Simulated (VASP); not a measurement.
Runs of VASP 6.6.1 on Si. The structure is that of space group P6_3/mmc (No. 194), or close to it. The cells are those of the table. This isn't the form of Si at room conditions, which is diamond.

```tsv
cell	gap on the mesh (eV)	pressure (GPa)
a = 2.444, b = 2.444, c = 4.152 Å, angles 90.0, 90.0, 120.0°, 2 atoms	none	48.9
a = 2.444, b = 2.444, c = 4.277 Å, angles 90.0, 90.0, 120.0°, 2 atoms	none	(a)
a = 2.444, b = 2.444, c = 4.027 Å, angles 90.0, 90.0, 120.0°, 2 atoms	none	(b)
a = 2.444, b = 2.444, c = 4.214 Å, angles 90.0, 90.0, 120.0°, 2 atoms	none	44.8
a = 2.444, b = 2.444, c = 4.090 Å, angles 90.0, 90.0, 120.0°, 2 atoms	none	53.5
```

Alike in all rows: task single point; level PBE; potentials or basis VASP PAW PBE potentials, release 64 (Si); no spin polarisation; k mesh 16 × 16 × 8; cutoff (eV) 500; smearing fermi-dirac 0.1 eV.

Problem. Estimate the missing entries.

Solution. (a) 41.2; (b) 58.5.

Caveats: the cell stands under pressure (at least some runs); the stress differs along the axes, from 34 to 45 GPa (at least some runs); the stress differs along the axes, from 54 to 68 GPa (at least some runs); the stress differs along the axes, from 41 to 47 GPa (at least some runs); the stress differs along the axes, from 51 to 59 GPa (at least some runs).

A gap of «none» marks levels without a gap at the run's occupations.

Timing: 5 timed runs behind this (PBE single point; inputs of 2 atoms) took 18 to 22 s of wall time each (median 20 s), on one MPI rank of Intel Xeon Platinum 8259CL (Skylake/Cascade Lake). Launch command: `mpirun -np 1 vasp_std > vasp.out`. The hosts were shared with other jobs.
